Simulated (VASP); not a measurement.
# Pt (Fm-3m) in VASP: notebook, part 2 of 2

VASP 6.6.1. The steps go on from the part before.

## 3. Relaxation of volume and atoms at fixed shape, LDA

This run uses another cell than the first one, of 15.06 Å³/atom.

Input file INCAR:

```
PREC = Accurate
ENCUT = 600
EDIFF = 1E-7
ISMEAR = -1
SIGMA = 0.05
LREAL = F
LASPH = T
NELM = 80
ALGO = Normal
ISIF = 8
LWAVE = F
LCHARG = F
IBRION = 2
NSW = 80
EDIFFG = -0.01
```

Input file KPOINTS:

```
regular mesh
0
Gamma
  6 6 6
```

Input file POSCAR:

```
Pt
1.0
    3.9200000000      0.0000000000      0.0000000000
    0.0000000000      3.9200000000      0.0000000000
    0.0000000000      0.0000000000      3.9200000000
Pt
4
Direct
    0.0000000000      0.0000000000      0.0000000000
    0.0000000000      0.5000000000      0.5000000000
    0.5000000000      0.0000000000      0.5000000000
    0.5000000000      0.5000000000      0.0000000000
```

Potentials or basis: VASP PAW LDA potentials, release 64 (Pt).

The run is started by

```console
cat potpaw_LDA.64/Pt/POTCAR > POTCAR
mpirun -np 1 vasp_std > vasp.out
```

OUTCAR:

```text
PREC = Accurate
   ENCUT = 600
   EDIFF = 1E-7
   ISMEAR = -1
   LREAL = F
   LASPH = T
   NELM = 80
   ISIF = 8
   IBRION = 2
   NSW = 80
   EDIFFG = -0.01

 ion  position               nearest neighbor table
   1  0.000  0.000  0.000-   2 2.77   3 2.77   4 2.77   2 2.77   3 2.77   2 2.77   4 2.77   2 2.77
                             3 2.77   4 2.77   3 2.77   4 2.77
   2  0.000  0.500  0.500-   1 2.77   3 2.77   4 2.77   1 2.77   4 2.77   1 2.77   3 2.77   1 2.77
                             3 2.77   4 2.77   4 2.77   3 2.77
   3  0.500  0.000  0.500-   1 2.77   2 2.77   4 2.77   1 2.77   4 2.77   2 2.77   4 2.77   4 2.77
                             1 2.77   2 2.77   1 2.77   2 2.77
   4  0.500  0.500  0.000-   1 2.77   2 2.77   3 2.77   2 2.77   3 2.77   1 2.77   3 2.77   3 2.77
                             1 2.77   2 2.77   2 2.77   1 2.77

  LATTYP: Found a simple cubic cell.
 ALAT       =     3.9200000000

  Lattice vectors:

 A1 = (   3.9200000000,   0.0000000000,   0.0000000000)
 A2 = (   0.0000000000,   3.9200000000,   0.0000000000)
 A3 = (   0.0000000000,   0.0000000000,   3.9200000000)

Analysis of symmetry for initial positions (statically):
=====================================================================
 Subroutine PRICEL returns following result:

  LATTYP: Found a face centered cubic cell.
 ALAT       =     3.9200000000

  Lattice vectors:

 A1 = (   1.9600000000,  -1.9600000000,   0.0000000000)
 A2 = (   1.9600000000,   0.0000000000,   1.9600000000)
 A3 = (   0.0000000000,  -1.9600000000,   1.9600000000)

   4 primitive cells build up your supercell.

 Routine SETGRP: Setting up the symmetry group for a
 simple cubic supercell.

 Subroutine GETGRP returns: Found 48 space group operations
 (whereof 48 operations were pure point group operations)
 out of a pool of 48 trial point group operations.

The static configuration has the point symmetry O_h .

Analysis of symmetry for dynamics (positions and initial velocities):
=====================================================================
 Subroutine PRICEL returns following result:

  LATTYP: Found a face centered cubic cell.
 ALAT       =     3.9200000000

  Lattice vectors:

 A1 = (   1.9600000000,  -1.9600000000,   0.0000000000)
 A2 = (   1.9600000000,   0.0000000000,   1.9600000000)
 A3 = (   0.0000000000,  -1.9600000000,   1.9600000000)

   4 primitive cells build up your supercell.

 Routine SETGRP: Setting up the symmetry group for a
 simple cubic supercell.

 Subroutine GETGRP returns: Found 48 space group operations
 (whereof 48 operations were pure point group operations)
 out of a pool of 48 trial point group operations.

The dynamic configuration has the point symmetry O_h .

 Subroutine INISYM returns: Found 48 space group operations
 (whereof 48 operations are pure point group operations),
 and found     4 'primitive' translations

----------------------------------------------------------------------------------------

                                     Primitive cell

  volume of cell :      15.0591

  direct lattice vectors                    reciprocal lattice vectors
     1.960000000 -1.960000000  0.000000000     0.255102041 -0.255102041 -0.255102041
     1.960000000  0.000000000  1.960000000     0.255102041  0.255102041  0.255102041
     0.000000000 -1.960000000  1.960000000    -0.255102041 -0.255102041  0.255102041

  length of vectors
     2.771858582  2.771858582  2.771858582     0.441849696  0.441849696  0.441849696

  position of ions in fractional coordinates (direct lattice)
     0.000000000  0.000000000  0.000000000

  ion indices of the primitive-cell ions
   primitive index   ion index
                 1           1

----------------------------------------------------------------------------------------

 KPOINTS: regular mesh

Automatic generation of k-mesh.
 Grid dimensions read from file:
 generate k-points for:    6    6    6

 Generating k-lattice:

  Cartesian coordinates                     Fractional coordinates (reciprocal lattice)
     0.042517007  0.000000000  0.000000000     0.166666667  0.000000000  0.000000000
     0.000000000  0.042517007  0.000000000     0.000000000  0.166666667  0.000000000
     0.000000000  0.000000000  0.042517007     0.000000000  0.000000000  0.166666667

  Length of vectors
     0.042517007  0.042517007  0.042517007

  Shift w.r.t. Gamma in fractional coordinates (k-lattice)
     0.000000000  0.000000000  0.000000000

 Subroutine IBZKPT returns following result:
 ===========================================

 Found     20 irreducible k-points:

 Following reciprocal coordinates:
            Coordinates               Weight
  0.000000  0.000000  0.000000      1.000000
  0.166667  0.000000  0.000000      6.000000
  0.333333  0.000000  0.000000      6.000000
  0.500000  0.000000  0.000000      3.000000
  0.166667  0.166667  0.000000     12.000000
  0.333333  0.166667  0.000000     24.000000
[... 12 lines left out ...]
  0.500000  0.500000  0.333333      6.000000
  0.500000  0.500000  0.500000      1.000000
   k-points           NKPTS =     20   k-points in BZ     NKDIM =     20   number of bands    NBANDS=     24
   number of dos      NEDOS =    301   number of ions     NIONS =      4
   total plane-waves  NPLWV =  32768
   dimension x,y,z NGX =    32 NGY =   32 NGZ =   32
   dimension x,y,z NGXF=    64 NGYF=   64 NGZF=   64
   ions per type =               4
   NGX,Y,Z   is equivalent  to a cutoff of  13.57, 13.57, 13.57 a.u.
   NGXF,Y,Z  is equivalent  to a cutoff of  27.14, 27.14, 27.14 a.u.
 SYSTEM =  unknown system
   PREC   = accura    normal or accurate (medium, high low for compatibility)
   ISTART =      0    job   : 0-new  1-cont  2-samecut
   ICHARG =      2    charge: 1-file 2-atom 10-const
   ISPIN  =      1    spin polarized calculation?
   LNONCOLLINEAR =      F non collinear calculations
   LSORBIT =      F    spin-orbit coupling
   LASPH  =      T    aspherical Exc in radial PAW
   ENCUT  =  600.0 eV  44.10 Ry    6.64 a.u.   7.83  7.83  7.83*2*pi/ulx,y,z
   NELM   =     80;   NELMIN=  2; NELMDL= -5     # of ELM steps
   EDIFF  = 0.1E-06   stopping-criterion for ELM
   LREAL  =      F    real-space projection
   EDIFFG = -.1E-01   stopping-criterion for IOM
   NSW    =     80    number of steps for IOM
   IBRION =      2    ionic relax: 0-MD 1-quasi-New 2-CG
   NFREE  =      1    steps in history (QN), initial steepest desc. (CG)
   ISIF   =      8    stress and relaxation
   ISYM   =      2    0-nonsym 1-usesym 2-fastsym
   POTIM  = 0.5000    time-step for ionic-motion
   TEBEG  =    0.0;   TEEND  =   0.0 temperature during run
   PSTRESS=    0.0 pullay stress
   NELECT =      40.0000    total number of electrons
   NUPDOWN=      -1.0000    fix difference up-down
   EMIN   =  10.00;   EMAX   =-10.00  energy-range for DOS
   EFERMI =   0.00;   METHOD = LEGACY
   ISMEAR =    -1;   SIGMA  =   0.05  broadening in eV -4-tet -1-fermi 0-gaus
   EFERMI_NEDOS =   21; number of points for ismear=-14 and -15
   IALGO  =     38    algorithm
   IMIX   =      4    mixing-type and parameters
     AMIX     =   0.40;   BMIX     =  1.00
     AMIX_MAG =   1.60;   BMIX_MAG =  1.00
  volume/ion in A,a.u.               =      15.06       101.62
  Fermi-wavevector in a.u.,A,eV,Ry     =   1.428265  2.699029 27.755077  2.039941
  Thomas-Fermi vector in A             =   2.548345
   LORBIT       =      0    0 simple, 1 ext, 2 COOP (PROOUT), +10 PAW based schemes
   GGA     = CA    functional components
   LHFCALC =     F    Hartree Fock is set to
   AEXX    =    0.0000 exact exchange contribution
   IVDW    =     0    specifies the selected vdW correction
   LEPSILON=     F    determine dielectric tensor
   LRPA    =     F    only Hartree local field effects (RPA)
 conjugate gradient relaxation of ions
 non-spin polarized calculation
  energy-cutoff  :      600.00
  volume of cell :       60.24
 maximum number of plane-waves:      2040
 NGX is ok and might be reduce to    32

--------------------------------------- Ionic step        1  -------------------------------------------

 number of electron      39.9999989 magnetization

 Free energy of the ion-electron system (eV)
  ---------------------------------------------------
  ext. energy  EPLUGINS =         0.00000000
  ---------------------------------------------------
  free energy    TOTEN  =       -29.99262026 eV

  energy without entropy =      -29.90867343  energy(sigma->0) =      -29.95064685

------------------------ aborting loop because EDIFF is reached ----------------------------------------

  FORCE on cell =-STRESS in cart. coord.  units (eV):
  Direction    XX          YY          ZZ          XY          YZ          ZX
  --------------------------------------------------------------------------------------
  -------------------------------------------------------------------------------------
  Total       -1.6991792     -1.6991792     -1.6991792      0.0000000     -0.0000000     -0.0000000
  in kB      -45.1951226    -45.1951226    -45.1951226      0.0000000     -0.0000000     -0.0000000
  external PRESSURE =     -45.1951226 kB  Pullay stress =       0.0000000 kB
[... 63 lines left out ...]
--------------------------------------- Ionic step        3  -------------------------------------------

 number of electron      39.9999991 magnetization

 Free energy of the ion-electron system (eV)
  ---------------------------------------------------
  ext. energy  EPLUGINS =         0.00000000
  ---------------------------------------------------
  free energy    TOTEN  =       -30.00585311 eV

  energy without entropy =      -29.92207939  energy(sigma->0) =      -29.96396625

 E-fermi :  11.4952     XC(G=0): -13.7824

 val. band max:       11.4928977569   @ k =   0.1667   0.1667   0.0000
 cond. band min:      11.4955816428   @ k =   0.1667   0.0000   0.0000
 fundamental gap:      0.0026838859
 Fermi energy:        11.4951962592

 k-point     1 :       0.0000    0.0000    0.0000
  band No.  band energies     occupation
      1       1.0315      2.00000
      2       4.1874      2.00000
      3       4.1874      2.00000
      4       4.1874      2.00000
      5       4.6421      2.00000
      6       4.6421      2.00000
[... 560 lines left out ...]
  FREE ENERGIE OF THE ION-ELECTRON SYSTEM (eV)
  ---------------------------------------------------
  free  energy   TOTEN  =       -30.0058531057 eV

  energy  without entropy=      -29.9220793881  energy(sigma->0) =      -29.96396625

 reached required accuracy - stopping structural energy minimisation
```

Wall time 23 s (1 thread of Intel Xeon 6975P-C (Granite Rapids), shared host); peak memory 0.17 GiB.

Results:

* Free energy: -30.0059 eV
* Relaxed volume: 14.83 Å³/atom
* Relaxed cell: a = 3.900 Å, b = 3.900 Å, c = 3.900 Å, α = 90.00°, β = 90.00°, γ = 90.00°
* Space group after relaxing (to 0.1 Å): Fm-3m (No. 225)
* Energy gained by relaxing: 3.3 meV/atom
* Ionic steps: 3
* Pressure after relaxing: -0.1 GPa
* Band gap on the k mesh: zero (bands 20 and 21 overlap by 0.97 eV)

The path:
| step | energy change (eV) | largest force (eV/Å) | pressure (GPa) | volume (Å³) |
| --- | --- | --- | --- | --- |
| 1 | 0.0000 | 0.0000 | -4.52 | 60.24 |
| 2 | 0.1156 | 0.0000 | 16.02 | 56.61 |
| 3 | -0.0132 | 0.0000 | -0.09 | 59.33 |

Final structure:
```cif
data_structure
_symmetry_space_group_name_H-M 'P 1'
_symmetry_Int_Tables_number 1
_cell_length_a 3.9002
_cell_length_b 3.9002
_cell_length_c 3.9002
_cell_angle_alpha 90.000
_cell_angle_beta 90.000
_cell_angle_gamma 90.000
_cell_volume 59.33
loop_
_atom_site_label
_atom_site_type_symbol
_atom_site_fract_x
_atom_site_fract_y
_atom_site_fract_z
_atom_site_occupancy
Pt1 Pt 0.00000 0.00000 0.00000 1
Pt2 Pt 0.00000 0.50000 0.50000 1
Pt3 Pt 0.50000 0.00000 0.50000 1
Pt4 Pt 0.50000 0.50000 0.00000 1
```

Caveat: the highest band is partly filled, so the run has too few bands; spin-orbit coupling is left out, which moves the levels of the heavy elements.
